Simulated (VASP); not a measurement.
Write the native input for VASP 6.6.1 that does the following.

```yaml
Task: single point
Functional: PBE
Potentials_or_basis: VASP PAW PBE potentials, release 64 (Cd, S)
Cutoff: 500 eV
k_mesh: 6 × 6 × 2
Occupations: gaussian, width 0.01 eV
Spin: no spin polarisation
Dipole_correction: no
Further_INCAR_settings: ALGO = Normal; EDIFF = 1e-06; NBANDS = 26
```

The structure of CdS (Greenockite) lies in POSCAR:

```
CdS
1.0
    4.1646212284      0.0000000000      0.0000000000
   -2.0823106142      3.6066677809      0.0000000000
    0.0000000000      0.0000000000      6.7659754677
Cd S
2 2
Direct
    0.3333333333      0.6666666667     -0.0009650866
    0.6666666667      0.3333333333      0.4990349134
    0.3333333333      0.6666666667      0.3759650866
    0.6666666667      0.3333333333      0.8759650866
```

The input as run:

INCAR

```
SYSTEM = CdS
  PREC = Accurate
  ENCUT = 500
  EDIFF = 1E-6
  ISMEAR = 0
  SIGMA = 0.01
  LREAL = .FALSE.
  LASPH = .TRUE.
  NELM = 120
  ALGO = Normal
  ISIF = 2
  LWAVE = .FALSE.
  LCHARG = .FALSE.
  GGA = PE
  NBANDS = 26
  GGA_COMPAT = .FALSE.
```

KPOINTS

```
Automatic mesh
0
G
  6 6 2
  0 0 0
```

Potentials or basis: VASP PAW PBE potentials, release 64 (Cd, S).

Command:

```bash
$ cat potpaw_PBE.64/Cd/POTCAR potpaw_PBE.64/S/POTCAR > POTCAR
$ mpirun -np 1 vasp_std > vasp.out
```

It gave:

```
Pressure               : 1.7 GPa
Largest force          : 0.003 eV/Å
Band gap on the k mesh : 1.17 eV, direct
```

Caveat: the k points lie up to 0.46 Å⁻¹ apart.

Wall time 28 s on 1 thread of Intel(R) Xeon(R) Platinum 8375C CPU @ 2.90GHz (Ice Lake), on a shared host, peak memory 0.2 GiB.
